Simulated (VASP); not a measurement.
Crystal: YAl5N6.

```
Y Al N
1.0
     0.02594    0.02721    5.02863
     5.68801   -0.02317    0.02867
    -2.86407    4.78564    0.01171
Y Al N
1 5 6
Direct
  0.98682 0.01202 0.00629
  0.98398 0.67905 0.34530
  0.98433 0.32422 0.65905
  0.53038 0.99589 0.34231
  0.50374 0.65918 0.67117
  0.49911 0.36821 0.00004
  0.37378 0.67175 0.33226
  0.37221 0.31593 0.64772
  0.43706 0.00513 0.99007
  0.87600 0.00376 0.38734
  0.86951 0.60504 0.62440
  0.86308 0.35981 0.99405
```

* Program: VASP 6.6.1
* Task: relaxation of cell and atoms
* Functional: PBE
* Potentials or basis: VASP PAW PBE potentials, release 64 (Y_sv, Al, N)
* Cutoff: 600 eV
* k mesh: 4 × 3 × 3
* Occupations: gaussian, width 0.1 eV
* Spin: no spin polarisation

At the start: pressure 7.2 GPa; volume 11.38 Å³/atom.

Problem. Where does the relaxation end?

Solution. Over 16 steps the energy falls by 90.6 meV/atom and the volume is 11.66 Å³/atom (+2.5 %); space group P1 (No. 1, to 0.1 Å) before, P31m (No. 157, to 0.1 Å).

Step by step:
```csv
step,energy change (eV),largest force (eV/Å),pressure (GPa),volume (Å³)
1,0.0000,3.6273,7.22,136.54
2,-0.6167,1.3728,-7.63,146.89
3,-0.8596,0.9427,-3.49,142.97
4,-1.0264,0.5300,0.85,139.27
5,-1.0265,0.5533,0.97,139.19
6,-1.0706,0.2584,0.35,139.69
7,-1.0711,0.3159,0.28,139.75
8,-1.0827,0.1245,-0.40,140.28
9,-1.0828,0.1313,-0.46,140.33
10,-1.0859,0.0634,0.17,139.82
11,-1.0859,0.0629,0.17,139.82
12,-1.0865,0.0369,-0.03,139.96
13,-1.0866,0.0414,-0.05,139.98
14,-1.0869,0.0269,-0.03,139.96
15,-1.0869,0.0256,-0.02,139.96
16,-1.0870,0.0139,0.03,139.92
```

Final structure:
```cif
data_structure
_symmetry_space_group_name_H-M 'P 1'
_symmetry_Int_Tables_number 1
_cell_length_a 5.0951
_cell_length_b 5.6303
_cell_length_c 5.6317
_cell_angle_alpha 119.991
_cell_angle_beta 90.022
_cell_angle_gamma 89.980
_cell_volume 139.92
loop_
_atom_site_label
_atom_site_type_symbol
_atom_site_fract_x
_atom_site_fract_y
_atom_site_fract_z
_atom_site_occupancy
Y1 Y 0.97500 0.99977 0.00023 1
Al1 Al 0.99658 0.66663 0.33355 1
Al2 Al 0.99663 0.33330 0.66686 1
Al3 Al 0.50197 0.00014 0.34952 1
Al4 Al 0.50192 0.65045 0.65012 1
Al5 Al 0.50202 0.34968 0.99985 1
N1 N 0.37377 0.66670 0.33311 1
N2 N 0.37381 0.33346 0.66648 1
N3 N 0.44240 0.00005 0.99994 1
N4 N 0.87182 0.99992 0.38547 1
N5 N 0.87190 0.61470 0.61479 1
N6 N 0.87217 0.38520 0.00009 1
```

Caveat: the k points lie up to 0.43 Å⁻¹ apart in the final cell.

The PBE cell relaxation behind this (12 atoms in its input) took 16 min of wall time on one MPI rank of Intel Xeon Platinum 8488C (Sapphire Rapids). Command: `mpirun -np 1 vasp_std > vasp.out`. The host was shared with other jobs, which can slow a run.
